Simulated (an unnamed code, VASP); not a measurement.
I in VASP and in the unnamed code

Contents of INCAR:

```
SYSTEM = I
PREC = Accurate
ENCUT = 600
EDIFF = 1E-6
ISMEAR = -1
SIGMA = 0.08
LREAL = .FALSE.
LASPH = .TRUE.
NELM = 60
ALGO = Normal
ISIF = 3
LWAVE = .FALSE.
LCHARG = .FALSE.
GGA = PE
IBRION = 2
NSW = 100
EDIFFG = -0.005
```

Contents of KPOINTS:

```
Automatic mesh
0
G
  14 14 14
  0 0 0
```

Contents of POSCAR:

```
I
1.0
    0.0000000000      1.9469082034      1.9469082034
    1.9469082034      0.0000000000      1.9469082034
    1.9469082034      1.9469082034      0.0000000000
I
1
Direct
    0.0000000000      0.0000000000      0.0000000000
```

Input for the unnamed code:

```yaml
crystal:
  lattice:
    - [0.0, 1.9469082034, 1.9469082034]
    - [1.9469082034, 0.0, 1.9469082034]
    - [1.9469082034, 1.9469082034, 0.0]
  atoms:
    - { symbol: I, position: [0.0, 0.0, 0.0] }
kpoints:
  mp_grid: { grid: [14, 14, 14] }
scf:
  occupations: { method: fermi_dirac, width: 0.08 }
hamiltonian:
  xc: pbe
  pseudopotentials: { kind: paw }
output:
  forces: true
  stress: true
relax:
  f_tol: 0.005
  max_steps: 80
  cell: {}
```

Alike in both runs: task relaxation of cell and atoms; functional PBE; k mesh 14 × 14 × 14; occupations fermi-dirac, width 0.08 eV; no spin polarisation.

```csv
,VASP,unnamed code
version,VASP 6.6.1,unnamed code
potentials or method,"VASP PAW PBE potentials, release 64 (I)","PAW with the unnamed code's default frozen-core files, scalar-relativistic"
plane-wave cutoff (eV),600,420
valence electrons in the cell,7,17
```

```tsv
	VASP	unnamed code	unnamed code less VASP
relaxed volume (Å³/atom)	35.10	35.18	+0.076
relaxed cell length with the largest relative difference (Å)	3.675	3.678	+0.0027
```

VASP's potentials hold 7 valence electrons a cell and the unnamed code's 17, so a difference there can come from the potentials and not from the codes.

Neither program's run includes spin-orbit coupling. Noted on VASP's run: the volume moved by over 15 %.
